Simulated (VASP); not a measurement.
# AcCl (R-3m) in VASP: further runs, part 2 of 2

VASP 6.6.1.

### 3 Relaxation of shape and atoms at fixed volume, PBEsol (41.66 Å³/atom)

Contents of INCAR:

```
SYSTEM = AcCl
PREC = Accurate
ENCUT = 600
EDIFF = 1E-7
ISMEAR = 0
SIGMA = 0.05
LREAL = .False.
LASPH = .True.
NELM = 100
ALGO = Normal
ISIF = 4
LWAVE = .False.
LCHARG = .False.
GGA = PS
IBRION = 2
NSW = 60
EDIFFG = -0.01
```

Contents of KPOINTS:

```
regular mesh
0
Gamma
  6 6 6
  0 0 0
```

Contents of POSCAR:

```
AcCl
1.0
    2.0646786217      1.1920427580     11.2853975246
   -2.0646786217      1.1920427580     11.2853975246
    0.0000000000     -2.3840855160     11.2853975246
Ac Cl
2 2
Direct
    0.2145942275      0.2145942275      0.2145942275
    0.7854057725      0.7854057725      0.7854057725
    0.3969563424      0.3969563424      0.3969563424
    0.6030436576      0.6030436576      0.6030436576
```

Potentials or basis: VASP PAW PBE potentials, release 64 (Ac, Cl).

Started as:

```console
$ cat potpaw_PBE.64/Ac/POTCAR potpaw_PBE.64/Cl/POTCAR > POTCAR
$ mpirun -np 1 vasp_std > vasp.out
```

OUTCAR:

```text
SYSTEM = AcCl
   PREC = Accurate
   ENCUT = 600
   EDIFF = 1E-7
   ISMEAR = 0
   LREAL = .False.
   LASPH = .True.
   NELM = 100
   ISIF = 4
   GGA = PS
   IBRION = 2
   NSW = 60
   EDIFFG = -0.01

 ion  position               nearest neighbor table
   1  0.215  0.215  0.215-   4 3.03   4 3.03   4 3.03
   2  0.785  0.785  0.785-   3 3.03   3 3.03   3 3.03
   3  0.397  0.397  0.397-   2 3.03   2 3.03   2 3.03
   4  0.603  0.603  0.603-   1 3.03   1 3.03   1 3.03

  LATTYP: Found a trigonal (rhomboedric) cell.
 ALAT       =    11.5344727247
 COS(alpha) =     0.9359175032

  Lattice vectors:

 A1 = (   2.0646786217,   1.1920427580,  11.2853975246)
 A2 = (  -2.0646786217,   1.1920427580,  11.2853975246)
 A3 = (   0.0000000000,  -2.3840855160,  11.2853975246)

Analysis of symmetry for initial positions (statically):
=====================================================================
 Subroutine PRICEL returns:
 Original cell was already a primitive cell.

 Routine SETGRP: Setting up the symmetry group for a
 trigonal (rhombohedral) supercell.

 Subroutine GETGRP returns: Found 12 space group operations
 (whereof 12 operations were pure point group operations)
 out of a pool of 12 trial point group operations.

The static configuration has the point symmetry D_3d.

Analysis of symmetry for dynamics (positions and initial velocities):
=====================================================================
 Subroutine PRICEL returns:
 Original cell was already a primitive cell.

 Routine SETGRP: Setting up the symmetry group for a
 trigonal (rhombohedral) supercell.

 Subroutine GETGRP returns: Found 12 space group operations
 (whereof 12 operations were pure point group operations)
 out of a pool of 12 trial point group operations.

The dynamic configuration has the point symmetry D_3d.

 Subroutine INISYM returns: Found 12 space group operations
 (whereof 12 operations are pure point group operations),
 and found     1 'primitive' translations

----------------------------------------------------------------------------------------

                                     Primitive cell

  volume of cell :     166.6527

  direct lattice vectors                    reciprocal lattice vectors
     2.064678622  1.192042758 11.285397525     0.242168440  0.139816014  0.029536694
    -2.064678622  1.192042758 11.285397525    -0.242168440  0.139816014  0.029536694
     0.000000000 -2.384085516 11.285397525     0.000000000 -0.279632028  0.029536694

  length of vectors
    11.534472725 11.534472725 11.534472725     0.281187637  0.281187637  0.281187637

  position of ions in fractional coordinates (direct lattice)
     0.214594228  0.214594228  0.214594228
     0.785405772  0.785405772  0.785405772
     0.396956342  0.396956342  0.396956342
     0.603043658  0.603043658  0.603043658

  ion indices of the primitive-cell ions
   primitive index   ion index
                 1           1
                 2           2
                 3           3
                 4           4

----------------------------------------------------------------------------------------

 KPOINTS: regular mesh

Automatic generation of k-mesh.
 Grid dimensions read from file:
 generate k-points for:    6    6    6

 Generating k-lattice:

  Cartesian coordinates                     Fractional coordinates (reciprocal lattice)
     0.040361407  0.023302669  0.004922782     0.166666667  0.000000000  0.000000000
    -0.040361407  0.023302669  0.004922782     0.000000000  0.166666667  0.000000000
     0.000000000 -0.046605338  0.004922782     0.000000000  0.000000000  0.166666667

  Length of vectors
     0.046864606  0.046864606  0.046864606

  Shift w.r.t. Gamma in fractional coordinates (k-lattice)
     0.000000000  0.000000000  0.000000000

 Subroutine IBZKPT returns following result:
 ===========================================

 Found     32 irreducible k-points:

 Following reciprocal coordinates:
            Coordinates               Weight
  0.000000  0.000000  0.000000      1.000000
  0.166667 -0.000000  0.000000      6.000000
  0.333333 -0.000000  0.000000      6.000000
  0.500000 -0.000000  0.000000      3.000000
  0.166667  0.166667 -0.000000      6.000000
  0.333333  0.166667 -0.000000     12.000000
[... 16 lines left out ...]
  0.500000  0.500000  0.166667      6.000000
 -0.333333  0.500000  0.166667     12.000000
 [... further k-points ...]
   k-points           NKPTS =     32   k-points in BZ     NKDIM =     32   number of bands    NBANDS=     22
   number of dos      NEDOS =    301   number of ions     NIONS =      4
   total plane-waves  NPLWV = 884736
   dimension x,y,z NGX =    96 NGY =   96 NGZ =   96
   dimension x,y,z NGXF=   192 NGYF=  192 NGZF=  192
   ions per type =               2   2
   NGX,Y,Z   is equivalent  to a cutoff of  13.84, 13.84, 13.84 a.u.
   NGXF,Y,Z  is equivalent  to a cutoff of  27.67, 27.67, 27.67 a.u.
 SYSTEM =  AcCl
   PREC   = accura    normal or accurate (medium, high low for compatibility)
   ISTART =      0    job   : 0-new  1-cont  2-samecut
   ICHARG =      2    charge: 1-file 2-atom 10-const
   ISPIN  =      1    spin polarized calculation?
   LNONCOLLINEAR =      F non collinear calculations
   LSORBIT =      F    spin-orbit coupling
   LASPH  =      T    aspherical Exc in radial PAW
   ENCUT  =  600.0 eV  44.10 Ry    6.64 a.u.  23.04 23.04 23.04*2*pi/ulx,y,z
   NELM   =    100;   NELMIN=  2; NELMDL= -5     # of ELM steps
   EDIFF  = 0.1E-06   stopping-criterion for ELM
   LREAL  =      F    real-space projection
   EDIFFG = -.1E-01   stopping-criterion for IOM
   NSW    =     60    number of steps for IOM
   IBRION =      2    ionic relax: 0-MD 1-quasi-New 2-CG
   NFREE  =      1    steps in history (QN), initial steepest desc. (CG)
   ISIF   =      4    stress and relaxation
   ISYM   =      2    0-nonsym 1-usesym 2-fastsym
   POTIM  = 0.5000    time-step for ionic-motion
   TEBEG  =    0.0;   TEEND  =   0.0 temperature during run
   PSTRESS=    0.0 pullay stress
   NELECT =      36.0000    total number of electrons
   NUPDOWN=      -1.0000    fix difference up-down
   EMIN   =  10.00;   EMAX   =-10.00  energy-range for DOS
[... 5 lines left out ...]
     AMIX     =   0.40;   BMIX     =  1.00
     AMIX_MAG =   1.60;   BMIX_MAG =  1.00
  volume/ion in A,a.u.               =      41.66       281.16
  Fermi-wavevector in a.u.,A,eV,Ry     =   0.982287  1.856252 13.128083  0.964887
  Thomas-Fermi vector in A             =   2.113358
   LORBIT       =      0    0 simple, 1 ext, 2 COOP (PROOUT), +10 PAW based schemes
   GGA     = PS    functional components
   LHFCALC =     F    Hartree Fock is set to
   AEXX    =    0.0000 exact exchange contribution
   IVDW    =     0    specifies the selected vdW correction
   LEPSILON=     F    determine dielectric tensor
   LRPA    =     F    only Hartree local field effects (RPA)
 conjugate gradient relaxation of ions
 non-spin polarized calculation
 Gauss-broadening in eV      SIGMA  =   0.05
  energy-cutoff  :      600.00
  volume of cell :      166.65
 maximum number of plane-waves:      5580
 NGX is ok and might be reduce to    96
   NGX = 45   NGY = 45   NGZ = 45

 number of electron      36.0000000 magnetization

 Free energy of the ion-electron system (eV)
  ---------------------------------------------------
  ext. energy  EPLUGINS =         0.00000000
  ---------------------------------------------------
  free energy    TOTEN  =       -18.55806276 eV

  energy without entropy =      -18.55373410  energy(sigma->0) =      -18.55589843

 E-fermi :   3.6356     XC(G=0):  -7.9837

 val. band max:        3.4834752256   @ k =   0.5000   0.3333   0.0000
 cond. band min:       3.6496256369   @ k =  -0.1667   0.1667   0.0000
 fundamental gap:      0.1661504112
 Fermi energy:         3.6355807416

 k-point     1 :       0.0000    0.0000    0.0000
  band No.  band energies     occupation
      1     -32.1547      2.00000
      2     -32.1156      2.00000
      3     -13.4245      2.00000
      4     -13.2953      2.00000
      5     -11.5532      2.00000
      6     -11.5532      2.00000
[... 574 lines left out ...]
      6     -11.9408      2.00000
[... 14 lines left out ...]
     21       5.3956      0.00000
     22       6.0417      0.00000

 [... further k-points ...]

------------------------ aborting loop because EDIFF is reached ----------------------------------------

  FORCE on cell =-STRESS in cart. coord.  units (eV):
  Direction    XX          YY          ZZ          XY          YZ          ZX
  --------------------------------------------------------------------------------------
  -------------------------------------------------------------------------------------
  Total       -0.0064660     -0.0064660     -0.0617047      0.0000000     -0.0000000      0.0000000
  in kB       -0.0621632     -0.0621632     -0.5932212      0.0000000     -0.0000000      0.0000000
  external PRESSURE =      -0.2391825 kB  Pullay stress =       0.0000000 kB

 VOLUME and BASIS-vectors are now :
 -----------------------------------------------------------------------------
  energy-cutoff  :      600.00
  volume of cell :      166.65
      direct lattice vectors                 reciprocal lattice vectors
     2.064678622  1.192042758 11.285397525     0.242168440  0.139816014  0.029536694
    -2.064678622  1.192042758 11.285397525    -0.242168440  0.139816014  0.029536694
     0.000000000 -2.384085516 11.285397525     0.000000000 -0.279632028  0.029536694

 POSITION                                       TOTAL-FORCE (eV/Angst)
 -----------------------------------------------------------------------------------
      0.00000      0.00000      7.26534         0.000000     -0.000000     -0.004429
      0.00000      0.00000     26.59085         0.000000      0.000000      0.004429
      0.00000      0.00000     13.43943         0.000000      0.000000     -0.004327
      0.00000      0.00000     20.41676         0.000000      0.000000      0.004327
 -----------------------------------------------------------------------------------
    total drift:                                0.000000     -0.000000      0.000000

  FREE ENERGIE OF THE ION-ELECTRON SYSTEM (eV)
  ---------------------------------------------------
  free  energy   TOTEN  =       -18.5580627636 eV

  energy  without entropy=      -18.5537341007  energy(sigma->0) =      -18.55589843

 reached required accuracy - stopping structural energy minimisation
```

OSZICAR:

```text
N       E                     dE             d eps       ncg     rms          rms(c)
DAV:   1     0.467112604688E+03    0.46711E+03   -0.15013E+04  1408   0.157E+03
DAV:   2     0.614529011191E+02   -0.40566E+03   -0.40259E+03  1920   0.400E+02
DAV:   3    -0.123972739698E+02   -0.73850E+02   -0.73300E+02  2288   0.161E+02
DAV:   4    -0.186120246778E+02   -0.62148E+01   -0.61621E+01  2354   0.438E+01
DAV:   5    -0.189107691135E+02   -0.29874E+00   -0.29852E+00  2228   0.837E+00    0.177E+01
DAV:   6    -0.186126580716E+02    0.29811E+00   -0.73510E-01  2008   0.462E+00    0.108E+01
DAV:   7    -0.185635366891E+02    0.49121E-01   -0.72869E-01  1834   0.438E+00    0.895E-01
DAV:   8    -0.185563786272E+02    0.71581E-02   -0.99568E-02  1786   0.217E+00    0.482E-01
DAV:   9    -0.185569448856E+02   -0.56626E-03   -0.11632E-02  1994   0.675E-01    0.156E-01
DAV:  10    -0.185574511253E+02   -0.50624E-03   -0.11860E-03  1880   0.217E-01    0.638E-02
DAV:  11    -0.185578958608E+02   -0.44474E-03   -0.11669E-03  1940   0.193E-01    0.657E-02
DAV:  12    -0.185580379352E+02   -0.14207E-03   -0.47212E-04  2098   0.115E-01    0.386E-02
DAV:  13    -0.185580546298E+02   -0.16695E-04   -0.89638E-05  1884   0.565E-02    0.125E-02
DAV:  14    -0.185580593177E+02   -0.46879E-05   -0.10641E-05  1978   0.219E-02    0.502E-03
DAV:  15    -0.185580621883E+02   -0.28706E-05   -0.26969E-06  2162   0.122E-02    0.142E-03
DAV:  16    -0.185580626558E+02   -0.46756E-06   -0.29796E-07  1530   0.372E-03    0.925E-04
DAV:  17    -0.185580627629E+02   -0.10708E-06   -0.88033E-08  1408   0.223E-03    0.375E-04
DAV:  18    -0.185580627636E+02   -0.70031E-09   -0.14804E-08  1226   0.107E-03
   1 F= -.18558063E+02 E0= -.18555898E+02  d E =-.185581E+02
```

It took 34 min on 1 thread of Intel Xeon Platinum 8259CL at 2.50GHz (Skylake/Cascade Lake), shared host; peak memory 1.6 GiB.

Results:

```
Free energy                  : -18.5581 eV
Pressure after relaxing      : 0.0 GPa
Largest force after relaxing : 0.004 eV/Å
Band gap on the k mesh       : zero (bands 18 and 19 overlap by 0.13 eV)
```

Forces in eV/Å, atoms in the order of the input:
```
Ac   0.000  0.000 -0.004
Ac   0.000  0.000  0.004
Cl   0.000  0.000 -0.004
Cl   0.000  0.000  0.004
```

Final structure:
```
Ac Cl
1.0
     2.06468    1.19204   11.28540
    -2.06468    1.19204   11.28540
     0.00000   -2.38409   11.28540
Ac Cl
2 2
Cartesian
  0.0000 0.0000 7.2653
  0.0000 0.0000 26.5909
  0.0000 0.0000 13.4394
  0.0000 0.0000 20.4168
```

Caveat: the relaxation stopped at its first step, so nothing moved; the PAW data sets were made with another functional, which shifts forces and pressure a little; spin-orbit coupling is left out, which moves the levels of the heavy elements.

### 4 Single point, PBEsol

Contents of INCAR:

```
ALGO = Normal
EDIFF = 1E-6
ENCUT = 520
GGA = PS
ISIF = 2
ISMEAR = 0
LASPH = T
LCHARG = F
LREAL = F
LWAVE = F
NBANDS = 26
NELM = 100
PREC = Accurate
SIGMA = 0.05
```

Contents of KPOINTS:

```
k-points
0
Gamma
  6 6 6
```

Contents of POSCAR:

```
AcCl
1.0
    2.0647274952      1.1920709752     11.2856646640
   -2.0647274952      1.1920709752     11.2856646640
    0.0000000000     -2.3841419503     11.2856646640
Ac Cl
2 2
Direct
    0.2145942275      0.2145942275      0.2145942275
    0.7854057725      0.7854057725      0.7854057725
    0.3969563424      0.3969563424      0.3969563424
    0.6030436576      0.6030436576      0.6030436576
```

Started as:

```console
$ cat potpaw_PBE.64/Ac/POTCAR potpaw_PBE.64/Cl/POTCAR > POTCAR
$ mpirun -np 1 vasp_std > vasp.out
```

Run time: 28 min. Hardware: 1 thread of Intel Xeon Platinum 8259CL at 2.50GHz (Skylake/Cascade Lake), shared host; peak memory 1.3 GiB.

Results (log left out):

* Free energy: -18.5577 eV
* Pressure: 0.0 GPa
* Largest force: 0.004 eV/Å
* Band gap on the k mesh: zero (bands 18 and 19 overlap by 0.13 eV)

Forces in eV/Å, atoms in the order of the input:
```
Ac   0.000  0.000 -0.004
Ac   0.000  0.000  0.004
Cl   0.000  0.000 -0.004
Cl   0.000  0.000  0.004
```

Levels at points of the mesh, in eV from the Fermi level:
| k point | band 15 | band 16 | band 17 | band 18 | band 19 | band 20 | band 21 | band 22 |
| --- | --- | --- | --- | --- | --- | --- | --- | --- |
| (0.00, 0.00, 0.00) | -4.50 | -4.50 | -1.98 | -0.90 | 1.39 | 1.48 | 1.48 | 1.97 |
| (0.50, 0.00, 0.00) | -4.60 | -4.58 | -0.92 | -0.27 | 0.15 | 0.60 | 2.19 | 2.94 |
| (0.50, 0.50, 0.00) | -4.61 | -4.56 | -0.94 | -0.25 | 0.15 | 0.61 | 2.19 | 3.01 |
| (0.50, 0.50, 0.50) | -4.51 | -4.51 | -1.89 | -0.98 | 1.39 | 1.48 | 1.48 | 1.98 |

Caveat: the PAW data sets were made with another functional, which shifts forces and pressure a little; spin-orbit coupling is left out, which moves the levels of the heavy elements.

### 5 The runs side by side

```csv
task,cell,cutoff (eV),gap on the mesh (eV),pressure (GPa)
single point,"a = 10.213 Å, angles 24.9°, 4 atoms, atomic positions A",520,0.01,-3.2
relaxation of shape and atoms at fixed volume,"relaxed from a = 11.534 Å, angles 20.6°, 4 atoms, atomic positions B",600,none,0.0
single point,"a = 11.535 Å, angles 20.6°, 4 atoms, atomic positions B",520,none,0.0
```

Alike in all rows: level PBEsol; potentials or basis VASP PAW PBE potentials, release 64 (Ac, Cl); no spin polarisation; k mesh 6 × 6 × 6; smearing gaussian 0.05 eV.

Caveats: the PAW data sets were made with another functional, which shifts forces and pressure a little; spin-orbit coupling is left out, which moves the levels of the heavy elements; the cell stands under tension (at least some runs); the smearing spreads over this small gap (at least some runs); the relaxation stopped at its first step, so nothing moved (at least some runs).

Absolute energies hang on the potentials; compare differences alone.

The gap in the log of VASP goes by the Fermi energy; the results here count the filled bands.